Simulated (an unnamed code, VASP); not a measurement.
**One calculation of Nb3Sn, two programs**

```
Nb Sn
1.0
     5.30463    0.00000    0.00000
     0.00000    5.30463    0.00000
     0.00000    0.00000    5.30463
Nb Sn
6 2
Direct
  0.25000 0.00000 0.50000
  0.50000 0.75000 0.00000
  0.75000 0.00000 0.50000
  0.50000 0.25000 0.00000
  0.00000 0.50000 0.75000
  0.00000 0.50000 0.25000
  0.00000 0.00000 0.00000
  0.50000 0.50000 0.50000
```

Alike in both runs: task single point; functional r2SCAN; k mesh 7 × 7 × 7; occupations fermi-dirac, width 0.1 eV; no spin polarisation.

```csv
,VASP,unnamed code
version,VASP 6.6.1,unnamed code
potentials or method,"VASP PAW PBE potentials, release 64 (Nb_sv, Sn_d)",PAW plane waves
plane-wave cutoff (eV),520,500
valence electrons in the cell,106,106
```

VASP gave:

- pressure (GPa): 0.0

Question: What did the unnamed code give for the same quantities?

Answer: Pressure (GPa): 0.1.

VASP's potentials were made for PBE, not for r2SCAN. With one functional, cell and mesh, what is left measures potentials, basis and numerics.

Time and hardware:

- unnamed code: 59 s of wall time on 2 threads of an Arm Neoverse V2, started by `dft run input.yaml --threads 2 --pin off --max-ram 5632MiB --backend cpu --events-out ev --progress --plain --runs-dir out`.

Each time is that of a single run on a shared host, so it is rough. A time includes anything else that the run computed. The unnamed code was a development build.
